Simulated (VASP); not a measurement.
Runs of VASP 6.6.1 on LiNbO3. The structure is that of space group Cc (No. 9), or close to it. The cells are those of the table. 

```csv
cell,gap on the mesh (eV),largest force (eV/Å)
"a = 5.494, b = 5.494, c = 5.321 Å, angles 50.5, 50.5, 56.4°, 10 atoms",3.75,5.46
"a = 5.607, b = 5.607, c = 5.772 Å, angles 60.2, 60.2, 55.1°, 10 atoms",(a),1.63
"a = 5.507, b = 5.507, c = 5.376 Å, angles 51.8, 51.8, 56.2°, 10 atoms",(c),(b)
"a = 5.598, b = 5.598, c = 5.739 Å, angles 59.6, 59.6, 55.2°, 10 atoms",2.79,1.49
"a = 5.521, b = 5.521, c = 5.432 Å, angles 53.1, 53.1, 56.1°, 10 atoms",3.78,2.06
```

Alike in all rows: task single point; level PBE; potentials or basis VASP PAW PBE potentials, release 64 (Li_sv, Nb_sv, O); no spin polarisation; k mesh 6 × 6 × 6; cutoff (eV) 520; smearing gaussian 0.05 eV.

Fill in the values left out.

(a) 2.63; (b) 3.56; (c) 3.81.

Caveats: forces of over 1 eV/Å act on the atoms, so gaps and moduli don't describe the material at rest.

A k mesh can miss the band edges, and the runs leave out spin-orbit coupling on Nb.

Time and hardware: 5 timed runs behind this (PBE single point; inputs of 10 atoms) needed 8.5 to 18 min of wall time each (median 8.8 min), on one MPI rank of AMD EPYC 7R43 (Zen 3) or Intel Xeon 6975P-C. Launch command: `mpirun -np 1 vasp_std > vasp.out`. The hosts were shared with other jobs, which can slow a run.
